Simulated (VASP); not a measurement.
# Al2O3 (P1) in VASP: notebook

The runs below take Al2O3 through single point, with PBE+D3(BJ).

Everything below comes from runs of VASP 6.6.1. Logs are shortened: lines on timing, memory, paths and dates and some standing lists are left out, and cuts for length are marked.

## Step 1: The cell of the first run

The typed cell holds 20 atoms: a = 9.071 Å, b = 9.071 Å, c = 9.071 Å, α = 30.36°, β = 30.36°, γ = 30.36°.

## Step 2: Single point, PBE+D3(BJ)

The input, INCAR:

```
SYSTEM = Al2O3
ALGO = Normal
EDIFF = 1E-7
ENCUT = 520
GGA = PE
ISIF = 2
ISMEAR = -1
IVDW = 12
LASPH = .TRUE.
LCHARG = .TRUE.
LELF = .TRUE.
LREAL = Auto
LVHAR = .TRUE.
LWAVE = .FALSE.
NBANDS = 64
NELM = 60
PREC = Accurate
SIGMA = 0.3
```

The input, KPOINTS:

```
k-points
0
G
  3 3 3
  0 0 0
```

The input, POSCAR:

```
Al2O3
1.0
   -2.3752430000     -1.3713470000      8.6468560000
    2.3752430000     -1.3713470000      8.6468560000
    0.0000000000      2.7426940000      8.6468560000
Al O
8 12
Direct
    0.3613976786      0.3373159320      0.2714771731
    0.4237767283      0.4579206033      0.3886372270
    0.2370233769      0.2176148364      0.1069994501
    0.0896414403      0.1144389031      0.0328381389
    0.8691179417      0.9135344498      0.6880953577
    1.0209805860      0.9084447317      0.8637170684
    0.6735847772      0.7506716268      0.6184976329
    0.6305649731      0.5701080009      0.5278165486
    0.9321149137      0.6027170373      0.1281539944
    0.6094789814      0.2216449787      0.7949699636
    0.2182577203      0.9271115092      0.4622092938
    0.6631515389      0.9416493599      0.2822549282
    0.9733531188      0.3537112548      0.5479523955
    0.3853494302      0.6283561457      0.8611030251
    0.4028528340      0.1217447537      0.5995219766
    0.0728909742      0.7371177501      0.3218014967
    0.7291086168      0.4100675755     -0.0062326115
    0.1932237203      0.4896144475      0.7132068225
    0.4549088670      0.8986950396      0.0150438424
    0.8230321272      0.2339134559      0.3372374587
```

Potentials or basis: VASP PAW PBE potentials, release 64 (Al, O).

The run is started by

```
$ cat potpaw_PBE.64/Al/POTCAR potpaw_PBE.64/O/POTCAR > POTCAR
$ mpirun -np 1 vasp_std > vasp.out
```

OUTCAR:

```text
SYSTEM = Al2O3
   EDIFF = 1E-7
   ENCUT = 520
   GGA = PE
   ISIF = 2
   ISMEAR = -1
   IVDW = 12
   LASPH = .TRUE.
   LREAL = Auto
   NELM = 60
   PREC = Accurate
 IVDW          = 12

 ion  position               nearest neighbor table
   1  0.361  0.337  0.271-  13 1.79  12 1.81  15 1.85  14 1.87  17 2.08  16 2.15   7 2.59   2 2.60
                             7 2.87   7 3.00   6 3.01   6 3.09   6 3.33
   2  0.424  0.458  0.389-  18 1.71  15 1.82  20 1.87  16 1.92  17 2.04  19 2.11   1 2.60   4 2.71
                             4 2.76   4 2.80   5 3.07   5 3.11   7 3.26
   3  0.237  0.218  0.107-  11 1.59  10 1.72   9 1.86  19 2.10  20 2.13  18 2.13   5 2.64   4 2.81
                             5 2.85   8 2.99   8 3.09   5 3.09   6 3.22   8 3.23
   4  0.090  0.114  0.033-  17 1.80  19 1.81  16 1.83  20 1.94  15 2.03  18 2.16   2 2.71   2 2.76
                             2 2.80   3 2.81   5 3.12   7 3.16   7 3.16   7 3.34
   5  0.869  0.914  0.688-  20 1.73  11 1.81  18 1.90  10 1.92  19 1.97   9 2.44   3 2.64   6 2.83
                             3 2.85   2 3.07   3 3.09   2 3.11   4 3.12   8 3.24
   6  0.021  0.908  0.864-  14 1.69   9 1.77  13 1.97  12 2.01  11 2.17  10 2.25   8 2.66   5 2.83
                             8 2.87   8 2.88   1 3.01   1 3.09   7 3.19   3 3.22   1 3.33
   7  0.674  0.751  0.618-  15 1.69  16 1.83  12 1.85  17 1.87  14 1.94  13 2.20   1 2.59   8 2.74
                             1 2.87   1 3.00   4 3.16   4 3.16   6 3.19   2 3.26   4 3.34
   8  0.631  0.570  0.528-  10 1.71   9 1.77  13 1.84  14 1.87  12 2.01  11 2.11   6 2.66   7 2.74
                             6 2.87   6 2.88   3 2.99   3 3.09   3 3.23   5 3.24
   9  0.932  0.603  0.128-   6 1.77   8 1.77   3 1.86   5 2.44
  10  0.609  0.222  0.795-   8 1.71   3 1.72   5 1.92   6 2.25
  11  0.218  0.927  0.462-   3 1.59   5 1.81   8 2.11   6 2.17
  12  0.663  0.942  0.282-   1 1.81   7 1.85   8 2.01   6 2.01
  13  0.973  0.354  0.548-   1 1.79   8 1.84   6 1.97   7 2.20
  14  0.385  0.628  0.861-   6 1.69   8 1.87   1 1.87   7 1.94
  15  0.403  0.122  0.600-   7 1.69   2 1.82   1 1.85   4 2.03
  16  0.073  0.737  0.322-   4 1.83   7 1.83   2 1.92   1 2.15
  17  0.729  0.410  0.994-   4 1.80   7 1.87   2 2.04   1 2.08
  18  0.193  0.490  0.713-   2 1.71   5 1.90   3 2.13   4 2.16
  19  0.455  0.899  0.015-   4 1.81   5 1.97   3 2.10   2 2.11
  20  0.823  0.234  0.337-   5 1.73   2 1.87   4 1.94   3 2.13

  LATTYP: Found a trigonal (rhomboedric) cell.
 ALAT       =     9.0714106173
 COS(alpha) =     0.8628813787

  Lattice vectors:

 A1 = (  -2.3752430000,  -1.3713470000,   8.6468560000)
 A2 = (   2.3752430000,  -1.3713470000,   8.6468560000)
 A3 = (   0.0000000000,   2.7426940000,   8.6468560000)

Analysis of symmetry for initial positions (statically):
=====================================================================
 Subroutine PRICEL returns:
 Original cell was already a primitive cell.

 Routine SETGRP: Setting up the symmetry group for a
 trigonal (rhombohedral) supercell.

 Subroutine GETGRP returns: Found  1 space group operations
 (whereof  1 operations were pure point group operations)
 out of a pool of 12 trial point group operations.

The static configuration has the point symmetry C_1 .

Analysis of symmetry for dynamics (positions and initial velocities):
=====================================================================
 Subroutine PRICEL returns:
 Original cell was already a primitive cell.

 Routine SETGRP: Setting up the symmetry group for a
 trigonal (rhombohedral) supercell.

 Subroutine GETGRP returns: Found  1 space group operations
 (whereof  1 operations were pure point group operations)
 out of a pool of 12 trial point group operations.

The dynamic configuration has the point symmetry C_1 .

 Subroutine INISYM returns: Found  1 space group operations
 (whereof  1 operations are pure point group operations),
 and found     1 'primitive' translations

----------------------------------------------------------------------------------------

                                     Primitive cell

  volume of cell :     168.9915

  direct lattice vectors                    reciprocal lattice vectors
    -2.375243000 -1.371347000  8.646856000    -0.210504778 -0.121535007  0.038549657
     2.375243000 -1.371347000  8.646856000     0.210504778 -0.121535007  0.038549657
     0.000000000  2.742694000  8.646856000     0.000000000  0.243070013  0.038549657

  length of vectors
     9.071410617  9.071410617  9.071410533     0.246107894  0.246107894  0.246107918

  position of ions in fractional coordinates (direct lattice)
     0.361397679  0.337315932  0.271477173
     0.423776728  0.457920603  0.388637227
     0.237023377  0.217614836  0.106999450
     0.089641440  0.114438903  0.032838139
     0.869117942  0.913534450  0.688095358
     0.020980586  0.908444732  0.863717068
[... 12 lines left out ...]
     0.454908867  0.898695040  0.015043842
     0.823032127  0.233913456  0.337237459

  ion indices of the primitive-cell ions
   primitive index   ion index
                 1           1
                 2           2
                 3           3
                 4           4
                 5           5
                 6           6
[... 12 lines left out ...]
                19          19
                20          20

----------------------------------------------------------------------------------------

 KPOINTS: k-points

Automatic generation of k-mesh.
 Grid dimensions read from file:
 generate k-points for:    3    3    3

 Generating k-lattice:

  Cartesian coordinates                     Fractional coordinates (reciprocal lattice)
    -0.070168259 -0.040511669  0.012849886     0.333333333 -0.000000000 -0.000000000
     0.070168259 -0.040511669  0.012849886    -0.000000000  0.333333333 -0.000000000
     0.000000000  0.081023338  0.012849886    -0.000000000 -0.000000000  0.333333333

  Length of vectors
     0.082035965  0.082035965  0.082035973

  Shift w.r.t. Gamma in fractional coordinates (k-lattice)
     0.000000000  0.000000000  0.000000000

 Subroutine IBZKPT returns following result:
 ===========================================

 Found     14 irreducible k-points:

 Following reciprocal coordinates:
            Coordinates               Weight
  0.000000  0.000000  0.000000      1.000000
  0.333333 -0.000000  0.000000      2.000000
 -0.000000  0.333333  0.000000      2.000000
  0.000000  0.000000  0.333333      2.000000
  0.333333  0.333333  0.000000      2.000000
 -0.333333  0.000000 -0.333333      2.000000
 -0.000000  0.333333  0.333333      2.000000
 -0.333333  0.333333  0.000000      2.000000
  0.333333 -0.000000 -0.333333      2.000000
  0.000000 -0.333333  0.333333      2.000000
  0.333333  0.333333  0.333333      2.000000
 -0.333333  0.333333  0.333333      2.000000
  0.333333 -0.333333  0.333333      2.000000
  0.333333  0.333333 -0.333333      2.000000
   k-points           NKPTS =     14   k-points in BZ     NKDIM =     14   number of bands    NBANDS=     64
   number of dos      NEDOS =    301   number of ions     NIONS =     20
   total plane-waves  NPLWV = 343000
   dimension x,y,z NGX =    70 NGY =   70 NGZ =   70
   dimension x,y,z NGXF=   140 NGYF=  140 NGZF=  140
   ions per type =               8  12
   NGX,Y,Z   is equivalent  to a cutoff of  12.83, 12.83, 12.83 a.u.
   NGXF,Y,Z  is equivalent  to a cutoff of  25.66, 25.66, 25.66 a.u.
 SYSTEM =  Al2O3
   PREC   = accura    normal or accurate (medium, high low for compatibility)
   ISTART =      0    job   : 0-new  1-cont  2-samecut
   ICHARG =      2    charge: 1-file 2-atom 10-const
   ISPIN  =      1    spin polarized calculation?
   LNONCOLLINEAR =      F non collinear calculations
   LSORBIT =      F    spin-orbit coupling
   LASPH  =      T    aspherical Exc in radial PAW
   ENCUT  =  520.0 eV  38.22 Ry    6.18 a.u.  16.87 16.87 16.87*2*pi/ulx,y,z
   NELM   =     60;   NELMIN=  2; NELMDL= -5     # of ELM steps
   EDIFF  = 0.1E-06   stopping-criterion for ELM
   LREAL  =      T    real-space projection
   EDIFFG = 0.1E-05   stopping-criterion for IOM
   NSW    =      0    number of steps for IOM
   IBRION =     -1    ionic relax: 0-MD 1-quasi-New 2-CG
   NFREE  =      0    steps in history (QN), initial steepest desc. (CG)
   ISIF   =      2    stress and relaxation
   ISYM   =      2    0-nonsym 1-usesym 2-fastsym
   POTIM  = 0.5000    time-step for ionic-motion
   TEBEG  =    0.0;   TEEND  =   0.0 temperature during run
   PSTRESS=    0.0 pullay stress
   NELECT =      96.0000    total number of electrons
   NUPDOWN=      -1.0000    fix difference up-down
   EMIN   =  10.00;   EMAX   =-10.00  energy-range for DOS
   EFERMI =   0.00;   METHOD = LEGACY
   ISMEAR =    -1;   SIGMA  =   0.30  broadening in eV -4-tet -1-fermi 0-gaus
   EFERMI_NEDOS =   21; number of points for ismear=-14 and -15
   IALGO  =     38    algorithm
   IMIX   =      4    mixing-type and parameters
     AMIX     =   0.40;   BMIX     =  1.00
     AMIX_MAG =   1.60;   BMIX_MAG =  1.00
  volume/ion in A,a.u.               =       8.45        57.02
  Fermi-wavevector in a.u.,A,eV,Ry     =   1.355846  2.562177 25.011830  1.838318
  Thomas-Fermi vector in A             =   2.482899
   LORBIT       =      0    0 simple, 1 ext, 2 COOP (PROOUT), +10 PAW based schemes
   GGA     = PE    functional components
   LHFCALC =     F    Hartree Fock is set to
   AEXX    =    0.0000 exact exchange contribution
   IVDW    =    12    specifies the selected vdW correction
   LEPSILON=     F    determine dielectric tensor
   LRPA    =     F    only Hartree local field effects (RPA)
 non-spin polarized calculation
  energy-cutoff  :      520.00
  volume of cell :      168.99
 maximum number of plane-waves:      4567
 NGX is ok and might be reduce to    70
   NGX = 33   NGY = 33   NGZ = 33

 number of electron      96.0000011 magnetization

 Free energy of the ion-electron system (eV)
  ---------------------------------------------------
  ext. energy  EPLUGINS =         0.00000000
  ---------------------------------------------------
  free energy    TOTEN  =      -144.58230051 eV

  energy without entropy =     -144.58169167  energy(sigma->0) =     -144.58199609

 E-fermi :   9.9089     XC(G=0): -11.6993

 val. band max:        7.0502006194   @ k =   0.0000   0.0000   0.0000
 cond. band min:      12.0235638278   @ k =   0.0000   0.0000   0.0000
 fundamental gap:      4.9733632084
 Fermi energy:         9.9088510932

 k-point     1 :       0.0000    0.0000    0.0000
  band No.  band energies     occupation
      1     -13.4553      2.00000
      2     -12.4704      2.00000
      3     -12.2313      2.00000
      4     -11.1290      2.00000
      5     -10.8796      2.00000
      6     -10.7552      2.00000
[... 52 lines left out ...]
     59      17.8221      0.00000
     60      17.9625      0.00000

 k-point     2 :       0.3333   -0.0000    0.0000
  band No.  band energies     occupation
      1     -13.0431      2.00000
      2     -12.2371      2.00000
      3     -12.0083      2.00000
      4     -11.4399      2.00000
      5     -11.1608      2.00000
      6     -11.0143      2.00000
[... 52 lines left out ...]
     59      17.1808      0.00000
     60      17.3816      0.00000

 k-point     3 :      -0.0000    0.3333    0.0000
  band No.  band energies     occupation
      1     -13.0508      2.00000
      2     -12.3419      2.00000
      3     -12.0069      2.00000
      4     -11.1681      2.00000
      5     -11.1071      2.00000
      6     -10.9792      2.00000
[... 629 lines left out ...]
      6     -10.9498      2.00000
[... 52 lines left out ...]
     59      17.3229      0.00000
     60      17.5865      0.00000

 k-point    14 :       0.3333    0.3333   -0.3333
  band No.  band energies     occupation
      1     -12.9906      2.00000
      2     -12.4356      2.00000
      3     -11.9305      2.00000
      4     -11.3292      2.00000
      5     -11.1198      2.00000
      6     -10.9607      2.00000
[... 52 lines left out ...]
     59      17.1113      0.00000
     60      17.4046      0.00000
 [bands above 60 left out]

------------------------ aborting loop because EDIFF is reached ----------------------------------------

 Edisp (eV)   -4.76391

 E8    (eV) :    -1.7987

  FORCE on cell =-STRESS in cart. coord.  units (eV):
  Direction    XX          YY          ZZ          XY          YZ          ZX
  --------------------------------------------------------------------------------------
  -------------------------------------------------------------------------------------
  Total      16.63089    21.13428    13.64649    -4.05781     2.07660    -2.10399
  in kB     157.67442   200.37020   129.37986   -38.47132    19.68790   -19.94752
  external pressure =      162.47 kB  Pullay stress =        0.00 kB

 VOLUME and BASIS-vectors are now :
 -----------------------------------------------------------------------------
  energy-cutoff  :      520.00
  volume of cell :      168.99
      direct lattice vectors                 reciprocal lattice vectors
    -2.375243000 -1.371347000  8.646856000    -0.210504778 -0.121535007  0.038549657
     2.375243000 -1.371347000  8.646856000     0.210504778 -0.121535007  0.038549657
     0.000000000  2.742694000  8.646856000     0.000000000  0.243070013  0.038549657

 POSITION                                       TOTAL-FORCE (eV/Angst)
 -----------------------------------------------------------------------------------
     -0.05720     -0.21360      8.38910         0.584534     -1.013785      0.049531
      0.08110     -0.14320     10.98440        -0.040709     -3.520382      1.584818
     -0.04610     -0.33000      4.85640         3.472991     -4.288758     -4.097847
      0.05890     -0.18980      2.04860         0.528266     -1.088884      0.980311
      0.10550     -0.55740     21.36420        -0.615535      3.268030     -0.722055
      2.10794      1.09435     15.50504         4.960106      0.280439     -0.724617
[... 12 lines left out ...]
      1.05410     -1.81500     11.83450        -1.584680      0.662806      0.662342
     -1.39930     -0.52450     12.05530        -0.790910     -0.870305     -1.824045
 -----------------------------------------------------------------------------------
    total drift:                                0.000197      0.003924      0.000600

  FREE ENERGIE OF THE ION-ELECTRON SYSTEM (eV)
  ---------------------------------------------------
  free  energy   TOTEN  =      -149.3462120320 eV

  energy  without entropy=     -149.3456031897  energy(sigma->0) =     -149.34590761
```

Wall time 37 min (1 thread of Intel Xeon Platinum 8488C (Sapphire Rapids), shared host); peak memory 0.68 GiB.

Results:

```yaml
Free_energy: -149.3462 eV
Pressure: 16.2 GPa
Largest_force: 7.783 eV/Å
Band_gap_on_the_k_mesh: 4.97 eV
Dispersion_energy_per_atom: -0.238 eV
```

Forces in eV/Å, atoms in the order of the input:
```
Al   0.585 -1.014  0.050
Al  -0.041 -3.520  1.585
Al   3.473 -4.289 -4.098
Al   0.528 -1.089  0.980
Al  -0.616  3.268 -0.722
Al   4.960  0.280 -0.725
Al  -4.322  0.587 -0.695
Al   0.913 -2.395  0.420
O   -0.768 -1.110 -2.832
O   -1.765  0.373  0.767
O   -3.534  5.046  4.757
O    0.869 -1.746 -0.899
O   -2.421  1.774  0.547
O   -0.480  0.628  1.880
O    1.760  1.464  1.056
O   -0.970 -0.587  0.115
O    1.631  0.441 -0.947
O    2.573  2.097 -0.077
O   -1.585  0.663  0.662
O   -0.791 -0.870 -1.824
```

Caveat: the k points lie up to 0.52 Å⁻¹ apart; so wide a smearing shifts energies and pressures; forces of over 1 eV/Å act on the atoms, so gaps and moduli don't describe the material at rest. A k mesh can miss the band edges.

## Step 3: Single point, PBE+D3(BJ)

The input, INCAR:

```
SYSTEM = Al2O3
  PREC = Accurate
  ENCUT = 520
  EDIFF = 1E-7
  ISMEAR = -1
  SIGMA = 0.3
  LREAL = Auto
  LASPH = .TRUE.
  NELM = 100
  ALGO = Normal
  ISIF = 2
  LWAVE = .FALSE.
  LCHARG = .FALSE.
  GGA = PE
  IVDW = 12
  NBANDS = 64
```

The input, KPOINTS:

```
Automatic mesh
0
G
  3 3 3
  0 0 0
```

The input, POSCAR:

```
Al2O3
1.0
   -2.3752430000     -1.3713470000      8.6468560000
    2.3752430000     -1.3713470000      8.6468560000
    0.0000000000      2.7426940000      8.6468560000
Al O
8 12
Direct
    0.4044364313      0.4282655722      0.1854831033
    0.5289945848      0.5610334120      0.2508871289
    0.2899555792      0.2345928227      0.0503657635
    0.1556741520      0.1889760079     -0.0760438595
    0.9491384007      0.9298561631      0.6493810677
    1.0225541963      1.0448677027      0.7902641778
    0.7427673481      0.8475145256      0.5071394318
    0.6895882020      0.6384776419      0.4386340988
    0.9327541698      0.7222914929      0.0280169441
    0.6796149336      0.2888338640      0.7147641528
    0.3343179341      0.8792727030      0.4446190058
    0.7360870544      1.0187528701      0.1959731803
    1.0582120206      0.3976480277      0.4384700990
    0.4478173195      0.6790357674      0.7995812147
    0.4416765463      0.1998065566      0.5272538346
    0.1756920893      0.7755886052      0.2251931592
    0.7656670685      0.4958420443     -0.0804439951
    0.2142587760      0.5724958070      0.6328134080
    0.5456443048      0.9412669842     -0.0695406285
    0.9543486289      0.2409479369      0.2338818547
```

Potentials or basis: VASP PAW PBE potentials, release 64 (Al, O).

The run is started by

```
$ cat potpaw_PBE.64/Al/POTCAR potpaw_PBE.64/O/POTCAR > POTCAR
$ mpirun -np 1 vasp_std > vasp.out
```

Run time: 35 min. Hardware: 1 thread of Intel Xeon Platinum 8488C (Sapphire Rapids), shared host; peak memory 0.68 GiB.

The run converged. Its results:

| Property | Result |
| --- | --- |
| Free energy | -149.4229 eV |
| Pressure | 14.9 GPa |
| Largest force | 5.375 eV/Å |
| Band gap on the k mesh | 4.79 eV |
| Dispersion energy per atom | -0.238 eV |

Forces in eV/Å, atoms in the order of the input:
```
Al  -0.039 -0.488  1.041
Al  -0.406  0.488 -1.043
Al  -0.238 -2.750  2.308
Al  -0.139 -1.565  0.034
Al   0.618  1.916  1.149
Al  -2.187  2.547 -2.589
Al  -4.557  2.778 -0.029
Al   1.378 -2.140  2.196
O   -2.925 -0.444 -0.937
O   -1.815  3.367 -2.710
O    4.768 -2.468 -0.245
O    0.748 -2.160 -2.304
O   -0.458 -0.399  2.143
O    2.470 -1.987 -0.282
O    1.183  0.868  1.661
O    2.093 -0.404  0.048
O   -0.495 -0.641 -0.308
O   -1.929  1.165 -0.704
O    0.374 -0.339  0.649
O    1.556  2.655 -0.077
```

Stress tensor (GPa, compression positive):
```
17.26 -3.80  2.32
-3.80 15.94 -0.43
 2.32 -0.43 11.41
```

Levels at points of the mesh, in eV from the valence-band top:
```csv
k point,band 46,band 47,band 48,band 49,band 50,band 51
"(0.00, 0.00, 0.00)",-0.45,-0.32,0.00,4.79,6.81,7.28
```

Caveat: the k points lie up to 0.52 Å⁻¹ apart; so wide a smearing shifts energies and pressures; forces of over 1 eV/Å act on the atoms, so gaps and moduli don't describe the material at rest.

[end of part 1 of 2]
